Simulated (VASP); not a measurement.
# MgTiNO (an interface model) in VASP: single point with r2SCAN+rVV10

Aim: the single point of MgTiNO (an interface model) with r2SCAN+rVV10.

Program: VASP 6.6.1. These are calculated values, not measurements. Logs are shortened: lines on timing, memory, paths and dates and some standing lists are left out, and cuts for length are marked.

**1. The cell of the first run**

The cell holds layers of an interface, 16 atoms: a = 2.969 Å, b = 2.969 Å, c = 27.568 Å, α = 90.00°, β = 90.00°, γ = 90.00°.

**2. Single point, r2SCAN+rVV10**

POSCAR reads:

```
MgTiNO
1.0
    2.9687846062      0.0000000000      0.0000000000
    0.0000000000      2.9687846062      0.0000000000
    0.0000000000      0.0000000000     27.5680473360
Mg O Ti N
4 4 4 4
Direct
    0.0000000000      0.0000000000      0.2010889537
    0.5000000000      0.5000000000      0.2764494167
    1.0000000000      1.0000000000      0.3529393940
    0.5000000000      0.5000000000      0.4283729112
    0.5000000000      0.5000000000      0.1995663424
    0.0000000000      1.0000000000      0.2767330546
    0.5000000000      0.5000000000      0.3526746129
    0.0000000000      1.0000000000      0.4297758160
    0.5000000000      0.5000000000      0.5738615488
    0.0000000000      0.0000000000      0.6478122465
    0.5000000000      0.5000000000      0.7220186753
    0.0000000000      0.0000000000      0.7958125113
    0.0000000000      0.0000000000      0.5682861599
    0.5000000000      0.5000000000      0.6455170427
    0.0000000000      0.0000000000      0.7241925326
    0.5000000000      0.5000000000      0.8016252955
```

INCAR.step1 reads:

```
PREC = Accurate
ENCUT = 580
ISMEAR = 1
SIGMA = 0.1
LREAL = False
LASPH = True
NELM = 120
LDIPOL = True
IDIPOL = 3
DIPOL = 0.5 0.5 0.500
NBANDS = 64
GGA = PE
ALGO = Normal
EDIFF = 1E-5
LWAVE = True
LCHARG = False
GGA_COMPAT = False
NELMDL = -8
```

INCAR.step2 reads:

```
PREC = Accurate
ENCUT = 580
EDIFF = 1E-6
ISMEAR = 1
SIGMA = 0.1
LREAL = False
LASPH = True
NELM = 120
ALGO = Normal
ISIF = 2
LWAVE = False
LCHARG = True
LDIPOL = True
IDIPOL = 3
DIPOL = 0.5 0.5 0.500
METAGGA = R2SCAN
LMIXTAU = True
LUSE_VDW = True
IVDW_NL = 2
BPARAM = 11.95
CPARAM = 0.0093
LELF = True
LVHAR = True
LVACPOTAV = True
NBANDS = 64
ISTART = 1
GGA_COMPAT = False
```

KPOINTS reads:

```
regular mesh
0
Gamma
  14 14 1
```

Potentials or basis: VASP PAW PBE potentials, release 64 (Mg, O, Ti_sv, N).

The run is started by

```bash
$ cat potpaw_PBE.64/Mg/POTCAR potpaw_PBE.64/O/POTCAR potpaw_PBE.64/Ti_sv/POTCAR potpaw_PBE.64/N/POTCAR > POTCAR
$ cp INCAR.step1 INCAR
$ mpirun -np 1 vasp_std > vasp.out
$ cp INCAR.step2 INCAR
$ mpirun -np 1 vasp_std > vasp.out
```

OUTCAR:

```text
PREC = Accurate
   ENCUT = 580
   EDIFF = 1E-6
   ISMEAR = 1
   LREAL = False
   LASPH = True
   NELM = 120
   ISIF = 2
   METAGGA = R2SCAN
   IVDW_NL = 2
   BPARAM = 11.95
   ISTART = 1

 ion  position               nearest neighbor table
   1  0.000  0.000  0.201-   6 2.09   5 2.10   5 2.10   5 2.10   5 2.10   2 2.95   2 2.95   2 2.95
                             2 2.95
   2  0.500  0.500  0.276-   6 2.10   6 2.10   6 2.10   6 2.10   7 2.10   5 2.12   1 2.95   1 2.95
                             1 2.95   1 2.95   3 2.98   3 2.98   3 2.98   3 2.98
   3  0.000  0.000  0.353-   7 2.10   7 2.10   7 2.10   7 2.10   6 2.10   8 2.12   4 2.95   4 2.95
                             4 2.95   4 2.95   2 2.98   2 2.98   2 2.98   2 2.98
   4  0.500  0.500  0.428-   7 2.09   8 2.10   8 2.10   8 2.10   8 2.10   3 2.95   3 2.95   3 2.95
                             3 2.95
   5  0.500  0.500  0.200-   1 2.10   1 2.10   1 2.10   1 2.10   2 2.12
   6  0.000  0.000  0.277-   1 2.09   2 2.10   2 2.10   2 2.10   2 2.10   3 2.10
   7  0.500  0.500  0.353-   4 2.09   3 2.10   3 2.10   3 2.10   3 2.10   2 2.10
   8  0.000  0.000  0.430-   4 2.10   4 2.10   4 2.10   4 2.10   3 2.12
   9  0.500  0.500  0.574-  14 1.98  13 2.10  13 2.10  13 2.10  13 2.10
  10  0.000  0.000  0.648-  14 2.10  14 2.10  14 2.10  14 2.10  15 2.11  13 2.19
  11  0.500  0.500  0.722-  15 2.10  15 2.10  15 2.10  15 2.10  14 2.11  16 2.19
  12  0.000  0.000  0.796-  15 1.97  16 2.11  16 2.11  16 2.11  16 2.11
  13  0.000  0.000  0.568-   9 2.10   9 2.10   9 2.10   9 2.10  10 2.19
  14  0.500  0.500  0.646-   9 1.98  10 2.10  10 2.10  10 2.10  10 2.10  11 2.11
  15  0.000  0.000  0.724-  12 1.97  11 2.10  11 2.10  11 2.10  11 2.10  10 2.11
  16  0.500  0.500  0.802-  12 2.11  12 2.11  12 2.11  12 2.11  11 2.19

  LATTYP: Found a simple tetragonal cell.
 ALAT       =     2.9687846062
 C/A-ratio  =     9.2859708577

  Lattice vectors:

 A1 = (   2.9687846062,   0.0000000000,   0.0000000000)
 A2 = (   0.0000000000,   2.9687846062,   0.0000000000)
 A3 = (   0.0000000000,   0.0000000000,  27.5680473360)

Analysis of symmetry for initial positions (statically):
=====================================================================
 Subroutine PRICEL returns:
 Original cell was already a primitive cell.

 Routine SETGRP: Setting up the symmetry group for a
 simple tetragonal supercell.

 Subroutine GETGRP returns: Found  8 space group operations
 (whereof  8 operations were pure point group operations)
 out of a pool of 16 trial point group operations.

The static configuration has the point symmetry C_4v.

Analysis of symmetry for dynamics (positions and initial velocities):
=====================================================================
 Subroutine PRICEL returns:
 Original cell was already a primitive cell.

 Routine SETGRP: Setting up the symmetry group for a
 simple tetragonal supercell.

[... 153 lines left out ...]
  volume/ion in A,a.u.               =      15.19       102.48
  Fermi-wavevector in a.u.,A,eV,Ry     =   1.217738  2.301190 20.175872  1.482885
  Thomas-Fermi vector in A             =   2.353048
   LORBIT       =      0    0 simple, 1 ext, 2 COOP (PROOUT), +10 PAW based schemes
   METAGGA = R2SCAN    functional components
   LHFCALC =     F    Hartree Fock is set to
   AEXX    =    0.0000 exact exchange contribution
   IVDW_NL    =     2    kernel type
   BPARAM     =11.9500
   IVDW    =     0    specifies the selected vdW correction
   LEPSILON=     F    determine dielectric tensor
   LRPA    =     F    only Hartree local field effects (RPA)
 non-spin polarized calculation
 Methfessel and Paxton  Order N= 1 SIGMA  =   0.10
  energy-cutoff  :      580.00
  volume of cell :      242.98
 maximum number of plane-waves:      7808
 NGX is ok and might be reduce to    24
   NGX = 11   NGY = 11   NGZ =109

 dipolmoment           0.000000      0.000000      0.030141 electrons x Angstroem

 number of electron      99.9999969 magnetization

 dipolmoment           0.000000      0.000000     -0.002579 electrons x Angstroem

 Free energy of the ion-electron system (eV)
  ---------------------------------------------------
  ext. energy  EPLUGINS =         0.00000000
  ---------------------------------------------------
  free energy    TOTEN  =      -163.03462323 eV

  energy without entropy =     -163.03723582  energy(sigma->0) =     -163.03549409

 E-fermi :   4.3088     XC(G=0):  -8.7312

 val. band max:        4.3036394240   @ k =   0.3571   0.3571   0.0000
 cond. band min:       4.3090590343   @ k =   0.4286   0.4286   0.0000
 fundamental gap:      0.0054196104
 Fermi energy:         4.3087794646

 k-point     1 :       0.0000    0.0000    0.0000
  band No.  band energies     occupation
      1     -56.0240      2.00000
      2     -56.0125      2.00000
      3     -55.8253      2.00000
      4     -55.7420      2.00000
      5     -31.4876      2.00000
      6     -31.4538      2.00000
[... 1549 lines left out ...]
     61       6.9471      0.00000
     62       7.0906      0.00000

 [... further k-points ...]

 [bands above 62 left out]

------------------------ aborting loop because EDIFF is reached ----------------------------------------

  FORCE on cell =-STRESS in cart. coord.  units (eV):
  Direction    XX          YY          ZZ          XY          YZ          ZX
  --------------------------------------------------------------------------------------
  -------------------------------------------------------------------------------------
  Total       -5.9793212     -5.9793212      0.0624736      0.0000000     -0.0000000     -0.0000000
  in kB      -39.4274858    -39.4274858      0.4119492      0.0000000     -0.0000000     -0.0000000
  external PRESSURE =     -26.1476741 kB  Pullay stress =       0.0000000 kB

 VOLUME and BASIS-vectors are now :
 -----------------------------------------------------------------------------
  energy-cutoff  :      580.00
  volume of cell :      242.98
      direct lattice vectors                 reciprocal lattice vectors
     2.968784606  0.000000000  0.000000000     0.336838179  0.000000000  0.000000000
     0.000000000  2.968784606  0.000000000     0.000000000  0.336838179  0.000000000
     0.000000000  0.000000000 27.568047336     0.000000000  0.000000000  0.036273879

 POSITION                                       TOTAL-FORCE (eV/Angst)
 -----------------------------------------------------------------------------------
      0.00000      0.00000      5.54363         0.000000      0.000000      0.055972
      1.48439      1.48439      7.62117         0.000000      0.000000      0.004103
      0.00000      0.00000      9.72985         0.000000      0.000000     -0.000090
      1.48439      1.48439     11.80940         0.000000      0.000000     -0.052612
      1.48439      1.48439      5.50165         0.000000      0.000000      0.017813
      0.00000      0.00000      7.62899         0.000000     -0.000000      0.001777
[... 8 lines left out ...]
      0.00000      0.00000     19.96457         0.000000     -0.000000     -0.044495
      1.48439      1.48439     22.09924         0.000000      0.000000      0.032135
 -----------------------------------------------------------------------------------
    total drift:                                0.000000     -0.000000     -0.019872

  FREE ENERGIE OF THE ION-ELECTRON SYSTEM (eV)
  ---------------------------------------------------
  free  energy   TOTEN  =      -163.0346232265 eV

  energy  without entropy=     -163.0372358152  energy(sigma->0) =     -163.03549409

 vacuum level on the upper side and lower side of the slab         6.978         7.032
```

OUTCAR.step1:

```text
PREC = Accurate
   ENCUT = 580
   ISMEAR = 1
   LREAL = False
   LASPH = True
   NELM = 120
   GGA = PE
   EDIFF = 1E-5
   NELMDL = -8

 ion  position               nearest neighbor table
[... 1848 lines left out ...]
      0.00000      0.00000     19.96457        -0.000000     -0.000000     -0.029614
      1.48439      1.48439     22.09924        -0.000000     -0.000000      0.185253
 -----------------------------------------------------------------------------------
    total drift:                                0.000000     -0.000000      0.000059

  FREE ENERGIE OF THE ION-ELECTRON SYSTEM (eV)
  ---------------------------------------------------
  free  energy   TOTEN  =      -123.7920357485 eV

  energy  without entropy=     -123.7947217006  energy(sigma->0) =     -123.79293107

 vacuum level on the upper side and lower side of the slab         6.577         6.655
```

OSZICAR.step1:

```text
N       E                     dE             d eps       ncg     rms          rms(c)
DAV:   1     0.141372566655E+04    0.14137E+04   -0.52148E+04  4880   0.175E+03
DAV:   2     0.110993099464E+03   -0.13027E+04   -0.12403E+04  4920   0.518E+02
DAV:   3    -0.129172684686E+03   -0.24017E+03   -0.23500E+03  6480   0.205E+02
[... 22 lines left out ...]
DAV:  26    -0.123791973059E+03   -0.67775E-04   -0.84085E-06  3616   0.263E-02    0.583E-03
DAV:  27    -0.123792000983E+03   -0.27924E-04   -0.81124E-06  3392   0.184E-02    0.330E-03
DAV:  28    -0.123792025127E+03   -0.24144E-04   -0.29477E-06  3432   0.102E-02    0.152E-03
DAV:  29    -0.123792035212E+03   -0.10086E-04   -0.23776E-06  3248   0.800E-03    0.174E-03
DAV:  30    -0.123792035749E+03   -0.53603E-06   -0.93467E-07  2952   0.476E-03
   1 F= -.12379204E+03 E0= -.12379293E+03  d E =0.268595E-02
```

Run time: 62 min. Hardware: 1 thread of Intel Xeon 6975P-C (Granite Rapids), shared host; peak memory 1.2 GiB.

What came out:

```
Free energy            : -163.0346 eV
Largest force          : 0.105 eV/Å
Band gap on the k mesh : zero (bands 50 and 51 overlap by 2.30 eV)
```

Forces on the atoms (eV/Å):
```
Mg   0.000  0.000  0.056
Mg   0.000  0.000  0.004
Mg   0.000  0.000  0.000
Mg   0.000  0.000 -0.053
O    0.000  0.000  0.018
O    0.000  0.000  0.002
O    0.000  0.000  0.001
O    0.000  0.000 -0.014
Ti   0.000  0.000 -0.105
Ti   0.000  0.000 -0.009
Ti   0.000  0.000  0.002
Ti   0.000  0.000  0.104
N    0.000  0.000 -0.031
N    0.000  0.000  0.039
N    0.000  0.000 -0.044
N    0.000  0.000  0.032
```

Caveat: the PAW data sets were made with another functional, which shifts forces and pressure a little.
